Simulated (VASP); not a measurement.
# CdS (P6_3mc) in VASP: notebook

Runs on CdS. Level: LDA. Tasks: vibrations by perturbation theory.

Program: VASP 6.6.1. These are calculated values, not measurements. Logs are shortened: lines on timing, memory, paths and dates and some standing lists are left out, and cuts for length are marked.

### Step 1. The cell of the first run

It takes space group P6_3mc (No. 186, hexagonal). Conventional cell: a = 3.852 Å, b = 3.852 Å, c = 6.354 Å, α = 90.00°, β = 90.00°, γ = 120.00°. Within 3.1 Å of Cd (site symmetry 3m) lie 4 S at 2.36 to 2.37 Å. Within 3.1 Å of S (site symmetry 3m) lie 4 Cd at 2.36 to 2.37 Å.

### Step 2. Vibrations by perturbation theory, LDA

File INCAR:

```
SYSTEM = CdS
PREC = Accurate
ENCUT = 520
EDIFF = 1E-8
ISMEAR = 0
SIGMA = 0.01
LREAL = .FALSE.
LASPH = .TRUE.
NELM = 80
ALGO = Normal
ISIF = 2
LWAVE = .FALSE.
LCHARG = .FALSE.
GGA = CA
NBANDS = 26
IBRION = 8
NSW = 1
```

File KPOINTS:

```
Automatic mesh
0
G
  6 6 4
  0 0 0
```

File POSCAR:

```
CdS
1.0
    3.8523745885      0.0000000000      0.0000000000
   -1.9261872942      3.3362542585      0.0000000000
    0.0000000000      0.0000000000      6.3540862108
Cd S
2 2
Direct
    0.3333333333      0.6666666667      0.0014475636
    0.6666666667      0.3333333333      0.5014475636
    0.3333333333      0.6666666667      0.3735524364
    0.6666666667      0.3333333333      0.8735524364
```

Potentials or basis: VASP PAW LDA potentials, release 64 (Cd, S).

The run is started by

```console
$ cat potpaw_LDA.64/Cd/POTCAR potpaw_LDA.64/S/POTCAR > POTCAR
$ mpirun -np 1 vasp_std > vasp.out
```

OUTCAR:

```text
SYSTEM = CdS
   PREC = Accurate
   ENCUT = 520
   EDIFF = 1E-8
   ISMEAR = 0
   LREAL = .FALSE.
   LASPH = .TRUE.
   NELM = 80
   ISIF = 2
   GGA = CA
   IBRION = 8
   NSW = 1

 ion  position               nearest neighbor table
   1  0.333  0.667  0.001-   3 2.36   4 2.37   4 2.37   4 2.37
   2  0.667  0.333  0.501-   4 2.36   3 2.37   3 2.37   3 2.37
   3  0.333  0.667  0.374-   1 2.36   2 2.37   2 2.37   2 2.37
   4  0.667  0.333  0.874-   2 2.36   1 2.37   1 2.37   1 2.37

  LATTYP: Found a hexagonal cell.
 ALAT       =     3.8523745885
 C/A-ratio  =     1.6493946954

  Lattice vectors:

 A1 = (   3.8523745885,   0.0000000000,   0.0000000000)
 A2 = (  -1.9261872942,   3.3362542585,   0.0000000000)
 A3 = (   0.0000000000,   0.0000000000,   6.3540862108)

Analysis of symmetry for initial positions (statically):
=====================================================================
 Subroutine PRICEL returns:
 Original cell was already a primitive cell.

 Routine SETGRP: Setting up the symmetry group for a
 hexagonal supercell.

 Subroutine GETGRP returns: Found 12 space group operations
 (whereof  6 operations were pure point group operations)
 out of a pool of 24 trial point group operations.

The static configuration has the point symmetry C_3v.
 The point group associated with its full space group is C_6v.

Analysis of symmetry for dynamics (positions and initial velocities):
=====================================================================
 Subroutine PRICEL returns:
 Original cell was already a primitive cell.

 Routine SETGRP: Setting up the symmetry group for a
 hexagonal supercell.

 Subroutine GETGRP returns: Found 12 space group operations
 (whereof  6 operations were pure point group operations)
 out of a pool of 24 trial point group operations.

The dynamic configuration has the point symmetry C_3v.
 The point group associated with its full space group is C_6v.

 Subroutine INISYM returns: Found 12 space group operations
 (whereof  6 operations are pure point group operations),
 and found     1 'primitive' translations

----------------------------------------------------------------------------------------

                                     Primitive cell

  volume of cell :      81.6659

  direct lattice vectors                    reciprocal lattice vectors
     3.852374589  0.000000000  0.000000000     0.259580157  0.149868673  0.000000000
    -1.926187294  3.336254258  0.000000000     0.000000000  0.299737347  0.000000000
     0.000000000  0.000000000  6.354086211     0.000000000  0.000000000  0.157379042

  length of vectors
     3.852374589  3.852374588  6.354086211     0.299737347  0.299737347  0.157379042

  position of ions in fractional coordinates (direct lattice)
     0.333333333  0.666666667  0.001447564
     0.666666667  0.333333333  0.501447564
     0.333333333  0.666666667  0.373552436
     0.666666667  0.333333333  0.873552436

  ion indices of the primitive-cell ions
   primitive index   ion index
                 1           1
                 2           2
                 3           3
                 4           4

----------------------------------------------------------------------------------------

 KPOINTS: Automatic mesh

Automatic generation of k-mesh.
 Grid dimensions read from file:
 generate k-points for:    6    6    4

 Generating k-lattice:

  Cartesian coordinates                     Fractional coordinates (reciprocal lattice)
     0.043263359  0.024978112  0.000000000     0.166666667 -0.000000000  0.000000000
     0.000000000  0.049956224  0.000000000     0.000000000  0.166666667  0.000000000
     0.000000000  0.000000000  0.039344760     0.000000000  0.000000000  0.250000000

  Length of vectors
     0.049956224  0.049956224  0.039344760
[... 65 lines left out ...]
   ISMEAR =     0;   SIGMA  =   0.01  broadening in eV -4-tet -1-fermi 0-gaus
   EFERMI_NEDOS =   21; number of points for ismear=-14 and -15
   IALGO  =     38    algorithm
   IMIX   =      4    mixing-type and parameters
     AMIX     =   0.40;   BMIX     =  1.00
     AMIX_MAG =   1.60;   BMIX_MAG =  1.00
  volume/ion in A,a.u.               =      20.42       137.78
  Fermi-wavevector in a.u.,A,eV,Ry     =   1.245935  2.354476 21.121061  1.552354
  Thomas-Fermi vector in A             =   2.380135
   LORBIT       =      0    0 simple, 1 ext, 2 COOP (PROOUT), +10 PAW based schemes
   GGA     = CA    functional components
   LHFCALC =     F    Hartree Fock is set to
   AEXX    =    0.0000 exact exchange contribution
   IVDW    =     0    specifies the selected vdW correction
   LEPSILON=     F    determine dielectric tensor
   LRPA    =     F    only Hartree local field effects (RPA)
 non-spin polarized calculation
 Gauss-broadening in eV      SIGMA  =   0.01
  energy-cutoff  :      520.00
  volume of cell :       81.67
 maximum number of plane-waves:      2217
 NGX is ok and might be reduce to    30

--------------------------------------- Ionic step        1  -------------------------------------------

 number of electron      36.0000019 magnetization

 Free energy of the ion-electron system (eV)
  ---------------------------------------------------
  ext. energy  EPLUGINS =         0.00000000
  ---------------------------------------------------
  free energy    TOTEN  =       -14.18798101 eV

  energy without entropy =      -14.18798101  energy(sigma->0) =      -14.18798101

 E-fermi :   3.1388     XC(G=0): -10.4968

 val. band max:        3.0926408982   @ k =   0.0000   0.0000   0.0000
 cond. band min:       4.4537571006   @ k =   0.0000   0.0000   0.0000
 fundamental gap:      1.3611162024
 Fermi energy:         3.1387798908

 k-point     1 :       0.0000    0.0000    0.0000
  band No.  band energies     occupation
      1     -10.7182      2.00000
      2     -10.0613      2.00000
      3      -5.6979      2.00000
      4      -5.6486      2.00000
      5      -5.6486      2.00000
      6      -5.5102      2.00000
[... 598 lines left out ...]
     25      12.2693      0.00000
     26      12.2693      0.00000

------------------------ aborting loop because EDIFF is reached ----------------------------------------

  FORCE on cell =-STRESS in cart. coord.  units (eV):
  Direction    XX          YY          ZZ          XY          YZ          ZX
  --------------------------------------------------------------------------------------
  -------------------------------------------------------------------------------------
  Total        8.1729724      8.1729724      8.2056888      0.0000000      0.0000000      0.0000000
  in kB      160.3429474    160.3429474    160.9847994      0.0000000      0.0000000      0.0000000
  external PRESSURE =     160.5568980 kB  Pullay stress =       0.0000000 kB

 VOLUME and BASIS-vectors are now :
 -----------------------------------------------------------------------------
  energy-cutoff  :      520.00
  volume of cell :       81.67
      direct lattice vectors                 reciprocal lattice vectors
     3.852374589  0.000000000  0.000000000     0.259580157  0.149868673  0.000000000
    -1.926187294  3.336254258  0.000000000     0.000000000  0.299737347  0.000000000
     0.000000000  0.000000000  6.354086211     0.000000000  0.000000000  0.157379042

 POSITION                                       TOTAL-FORCE (eV/Angst)
 -----------------------------------------------------------------------------------
     -0.00000      2.22417      0.00920         0.000000     -0.000000      0.003339
      1.92619      1.11208      3.18624        -0.000000     -0.000000      0.003339
     -0.00000      2.22417      2.37358        -0.000000      0.000000     -0.003339
      1.92619      1.11208      5.55063         0.000000     -0.000000     -0.003339
 -----------------------------------------------------------------------------------
    total drift:                               -0.000000      0.000000     -0.001266

  FREE ENERGIE OF THE ION-ELECTRON SYSTEM (eV)
  ---------------------------------------------------
  free  energy   TOTEN  =       -14.1879810078 eV

  energy  without entropy=      -14.1879810078  energy(sigma->0) =      -14.18798101

[... ionic steps 2 to 9 ...]

--------------------------------------- Ionic step       10  -------------------------------------------

------------------------ aborting loop because EDIFF is reached ----------------------------------------

[... ionic steps 11 to 11 ...]

--------------------------------------- Ionic step       12  -------------------------------------------

 Free energy of the ion-electron system (eV)
  ---------------------------------------------------
  ---------------------------------------------------
  free energy    TOTEN  =        -0.12372266 eV

  energy without entropy =       -0.12372266

------------------------ aborting loop because EDIFF is reached ----------------------------------------

 INTERNAL STRAIN TENSOR  FOR ION    3  DIRECTION 3   (eV/Angst):
 -----------------------------------------------------------------------------
     9.42904  0.00000  0.00000
     0.00000  9.42904  0.00000
     0.00000 -0.00000-17.75399

 INTERNAL STRAIN TENSOR FOR ION    4 for displacements in x,y,z  (eV/Angst):
          X           Y           Z          XY          YZ          ZX
  --------------------------------------------------------------------------------
  x     0.00000    -0.00000     0.00000    13.93099     0.00000     9.31019
  y    13.93099   -13.93099     0.00000    -0.00000     8.95592     0.00000
  z     9.42904     9.42904   -17.75399     0.00000     0.00000    -0.00000

 SECOND DERIVATIVES (NOT SYMMETRIZED)
 ------------------------------------
               1X          1Y          1Z          2X          2Y          2Z          3X          3Y          3Z          4X          4Y          4Z
  1X    -9.652256   -0.000000   -0.000000    0.004899    0.000000    0.000000   -0.448356   -0.000000   -0.000000   10.095713    0.000000    0.000000
  1Y    -0.000000   -9.652256   -0.000000    0.000000    0.004899    0.000000   -0.000000   -0.448356    0.000000    0.000000   10.095713    0.000000
  1Z     0.000000    0.000000  -11.910813   -0.000000   -0.000000    2.044155    0.000000    0.000000    8.371943   -0.000000    0.000000    1.494715
  2X     0.004899    0.000000    0.000000   -9.652256   -0.000000    0.000000   10.095713    0.000000   -0.000000   -0.448356   -0.000000    0.000000
  2Y     0.000000    0.004899   -0.000000   -0.000000   -9.652256    0.000000    0.000000   10.095713   -0.000000   -0.000000   -0.448356   -0.000000
  2Z    -0.000000    0.000000    2.044155    0.000000    0.000000  -11.910813    0.000000    0.000000    1.494715    0.000000    0.000000    8.371943
  3X    -0.466359   -0.000000    0.000000   10.074734    0.000000   -0.000000  -10.283973   -0.000000    0.000000    0.675598    0.000000   -0.000000
  3Y    -0.000000   -0.466359    0.000000    0.000000   10.074734    0.000000   -0.000000  -10.283973    0.000000    0.000000    0.675598    0.000000
  3Z    -0.000000    0.000000    8.363684   -0.000000   -0.000000    1.482032    0.000000    0.000000  -13.506360    0.000000    0.000000    3.660645
  4X    10.074734    0.000000    0.000000   -0.466359   -0.000000    0.000000    0.675598    0.000000    0.000000  -10.283973   -0.000000   -0.000000
  4Y     0.000000   10.074734   -0.000000   -0.000000   -0.466359   -0.000000    0.000000    0.675598   -0.000000   -0.000000  -10.283973   -0.000000
  4Z     0.000000    0.000000    1.482032    0.000000    0.000000    8.363684   -0.000000    0.000000    3.660645   -0.000000    0.000000  -13.506360

 Eigenvectors and eigenvalues of the dynamical matrix
 ----------------------------------------------------

   1 f  =   11.752433 THz    73.842712 2PiTHz  392.018958 cm-1    48.604134 meV
             X         Y         Z           dx          dy          dz
     -0.000000  2.224170  0.009198    -0.000000    0.000000    0.177824
      1.926187  1.112085  3.186241     0.000000   -0.000000   -0.177824
     -0.000000  2.224170  2.373584    -0.000000    0.000000   -0.684382
      1.926187  1.112085  5.550627     0.000000   -0.000000    0.684382
[... 71 lines left out ...]
  12 f/i=    0.913664 THz     5.740718 2PiTHz   30.476538 cm-1     3.778607 meV
             X         Y         Z           dx          dy          dz
     -0.000000  2.224170  0.009198     0.558321    0.292390   -0.000000
      1.926187  1.112085  3.186241    -0.558321   -0.292390   -0.000000
     -0.000000  2.224170  2.373584    -0.284012   -0.148736   -0.000000
      1.926187  1.112085  5.550627     0.284012    0.148736   -0.000000

--------------------------------------------------------------------------------------------------------

 ELASTIC MODULI CONTR FROM IONIC RELAXATION (kBar)
 Direction    XX          YY          ZZ          XY          YZ          ZX
 --------------------------------------------------------------------------------
 XX       -1020.8602    314.1840    666.1756     -0.0000      0.0000     -0.0000
 YY         314.1840  -1020.8602    666.1756     -0.0000     -0.0000      0.0000
 ZZ         666.1756    666.1756  -1255.9923      0.0000      0.0000      0.0000
 XY          -0.0000     -0.0000      0.0000   -667.5221     -0.0000     -0.0000
 YZ           0.0000     -0.0000      0.0000     -0.0000   -340.4748     -0.0000
 ZX          -0.0000      0.0000      0.0000     -0.0000     -0.0000   -342.2379
 --------------------------------------------------------------------------------
```

Wall time 11 min (1 thread of Intel Xeon 6975P-C (Granite Rapids), shared host); peak memory 0.43 GiB.

What came out:

```
Highest phonon frequency at Γ, LO-TO splitting left out : 392 cm⁻¹
Most unstable mode                                      : 30i cm⁻¹
```

Phonon frequencies in cm⁻¹ (negative: imaginary):
```csv
q point,frequencies
"(0.000, 0.000, 0.000)",-30 -30 0 0 0 160 324 324 328 342 342 392
```

Caveat: the cell stands under pressure or tension, which shifts response properties; some modes are imaginary.

(Continued in part 2 of 2.)
